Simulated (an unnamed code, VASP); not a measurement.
AgB: VASP beside the unnamed code

```xyz
2
Lattice="2.8036 0.0000 0.0000 -1.4018 2.4280 0.0000 0.0000 0.0000 4.3121" Properties=species:S:1:pos:R:3 pbc="T T T"
Ag    0.0000    0.0000    0.0000
B     0.0000    0.0000    2.1561
```

Alike in both runs: functional PBE; k mesh 24 × 24 × 14; occupations gaussian, width 0.1 eV; no spin polarisation.

The unnamed code relaxed the structure, and its values are those at the end. VASP's run is a single point on that final structure, the one shown.

|  | VASP | unnamed code |
| --- | --- | --- |
| version | VASP 6.6.1 | unnamed code |
| potentials or method | VASP PAW PBE potentials, release 64 (Ag, B) | scalar-relativistic, plane waves, PAW |
| plane-wave cutoff (eV) | 520 | 420 |
| valence electrons in the cell | 14 | 22 |

VASP gave:

```
gap on the k mesh at the Fermi level (eV) : none
pressure (GPa)                            : -0.2
```

Q: Which values does the unnamed code return?

A: gap on the k mesh at the Fermi level (eV): none; pressure (GPa): 0.0.

A gap of «none» marks a metal or a gap that the smearing closes. VASP's potentials hold 14 valence electrons a cell and the unnamed code's 22, so a difference there can come from the potentials and not from the codes.

Run times:

|  | VASP | unnamed code |
| --- | --- | --- |
| wall time | not given | 64 s |
| run on | 1 core | 1 thread |
| processor | Intel Xeon Platinum 8488C (Sapphire Rapids) | Arm Neoverse V1 |
| launch command | `mpirun -np 1 vasp_std > vasp.out` | `dft run input.yaml --threads 1 --pin off --max-ram 2048MiB --backend cpu --events-out ev --progress --plain --runs-dir out` |

Each run was timed once on a shared host, so it is rough. The unnamed code's time covers its whole relaxation, of 5 steps. The unnamed code was a development build. These times show the scale of the cost.
